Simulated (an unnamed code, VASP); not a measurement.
**One calculation of Al5P2, two programs**

```
Al P
1.0
     5.76789    0.00000    0.00000
    -2.88395    4.99514    0.00000
     0.00000    0.00000    3.90988
Al P
5 2
Direct
  0.33333 0.66667 0.00000
  0.66667 0.33333 0.00000
  0.50000 0.00000 0.50000
  0.00000 0.50000 0.50000
  0.50000 0.50000 0.50000
  0.33333 0.66667 0.50000
  0.66667 0.33333 0.50000
```

Alike in both runs: task relaxation of cell and atoms; functional PBE; k mesh 3 × 3 × 4; occupations gaussian, width 0.2 eV; no spin polarisation.

|  | VASP | unnamed code |
| --- | --- | --- |
| version | VASP 6.6.1 | unnamed code |
| potentials or method | VASP PAW PBE potentials, release 64 (Al, P), cutoff 500 eV | scalar-relativistic, plane waves, PAW |
| valence electrons in the cell | 25 | 25 |

VASP gave:

```
gap on the k mesh at the Fermi level, each at its own relaxed structure (eV) : none
relaxed volume (Å³/atom)                                                     : 42.78
relaxed cell length with the largest relative difference (Å)                 : 8.258
```

Task: What did the unnamed code give for the same quantities?

Result: gap on the k mesh at the Fermi level, each at its own relaxed structure (eV): none; relaxed volume (Å³/atom): 41.93; relaxed cell length with the largest relative difference (Å): 8.176.

A gap of «none» marks a metal or a gap that the smearing closes.

The k mesh is coarse, so the values compare programs but aren't converged. Noted on VASP's run: the volume moved by over 15 %.

How long it took:

- unnamed code: 17 s of wall time on 1 thread of an Intel Xeon 6975P-C (Granite Rapids), started by `dft run input.yaml --threads 1 --pin off --max-ram 2560MiB --backend cpu --events-out ev --progress --plain --runs-dir out`.

Each time is that of a single run on a shared host, so it is rough. The unnamed code's time covers its whole relaxation, of 13 steps. The unnamed code was a development build. These times show the scale of the cost.
